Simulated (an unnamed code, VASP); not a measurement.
## One calculation of MgSe, two programs

```
Mg Se
1.0
     0.00000    2.93566    2.93566
     2.93566    0.00000    2.93566
     2.93566    2.93566    0.00000
Mg Se
1 1
Direct
  0.00000 0.00000 0.00000
  0.25000 0.25000 0.25000
```

Alike in both runs: functional LDA; k mesh 8 × 8 × 8; occupations gaussian, width 0.02 eV; no spin polarisation.

The unnamed code relaxed the structure, and its values are those at the end. VASP's run is a single point on that final structure, the one shown.

```csv
,VASP,unnamed code
version,VASP 6.6.1,unnamed code
potentials or method,"VASP PAW LDA potentials, release 64 (Mg, Se), cutoff 600 eV","scalar-relativistic, plane waves, PAW"
valence electrons in the cell,8,26
```

VASP gave:

| Quantity | Value |
| --- | --- |
| gap on the k mesh at the Fermi level (eV) | 2.57 |
| least direct gap on the mesh (eV) | 2.57 |
| pressure (GPa) | -0.2 |

Q: Estimate the unnamed code's values.

A: gap on the k mesh at the Fermi level (eV): 2.55; least direct gap on the mesh (eV): 2.55; pressure (GPa): 0.0.

LDA's correlation is that of Perdew and Zunger in VASP and of Perdew and Wang (1992) in the unnamed code. VASP's potentials hold 8 valence electrons a cell and the unnamed code's 26, so a difference there can come from the potentials and not from the codes.

Time and hardware:

|  | unnamed code | VASP |
| --- | --- | --- |
| wall time | 4.6 s | not given |
| run on | 4 threads | 1 core |
| processor | Intel Xeon at 2.7 GHz | AMD EPYC 7R13 |
| launch command | `dft run input.yaml --threads 4 --pin off --max-ram 8192MiB --backend cpu --events-out ev --progress --plain --runs-dir out` | `mpirun -np 1 vasp_std > vasp.out` |

Each time is that of a single run on a host shared with other jobs, which can slow it. The unnamed code's time covers its whole relaxation, of 4 steps. The unnamed code was a development build. These times show the scale of the cost.
